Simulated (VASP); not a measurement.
Write the native input for VASP 6.6.1 that does the following.

* Task: single point
* Functional: PBEsol
* Potentials or basis: VASP PAW PBE potentials, release 64 (Mo_sv, S)
* Cutoff: 500 eV
* k mesh: 8 × 8 × 1
* Occupations: methfessel-paxton, width 0.1 eV
* Spin: no spin polarisation
* Dipole correction: no
* Further INCAR settings: ALGO = Normal; EDIFF = 1e-06; NBANDS = 35

The structure of MoS2 lies in POSCAR:

```
MoS2
1.0
    3.1845400000      0.0000000000      0.0000000000
   -1.5922700000      2.7578900000      0.0000000000
    0.0000000000      0.0000000000     21.6705300000
Mo S
2 4
Direct
    0.6666666667      0.3333333333      0.1488400000
    0.3333333333      0.6666666667      0.8511600000
    0.3333333333      0.6666666667      0.2203700000
    0.6666666667      0.3333333333      0.9227500000
    0.3333333333      0.6666666667      0.0772500000
    0.6666666667      0.3333333333      0.7796300000
```

The input as run:

INCAR

```
ALGO = Normal
EDIFF = 1E-6
ENCUT = 500
GGA = PS
GGA_COMPAT = False
ISIF = 2
ISMEAR = 1
LASPH = True
LCHARG = False
LREAL = False
LWAVE = False
NBANDS = 35
NELM = 120
PREC = Accurate
SIGMA = 0.1
```

KPOINTS

```
k-points
0
Gamma
  8 8 1
```

Potentials or basis: VASP PAW PBE potentials, release 64 (Mo_sv, S).

Run with:

```bash
$ cat potpaw_PBE.64/Mo_sv/POTCAR potpaw_PBE.64/S/POTCAR > POTCAR
$ mpirun -np 1 vasp_std > vasp.out
```

It gave:

```
Largest force          : 0.129 eV/Å
Band gap on the k mesh : 1.44 eV (least direct gap 1.95 eV)
```

Caveat: there is no dipole correction, which matters where the two faces differ; the PAW data sets were made with another functional, which shifts forces and pressure a little.

Run time: 82 s on 1 thread of Intel Xeon 8481C, with other jobs on the host, peak memory 0.3 GiB.
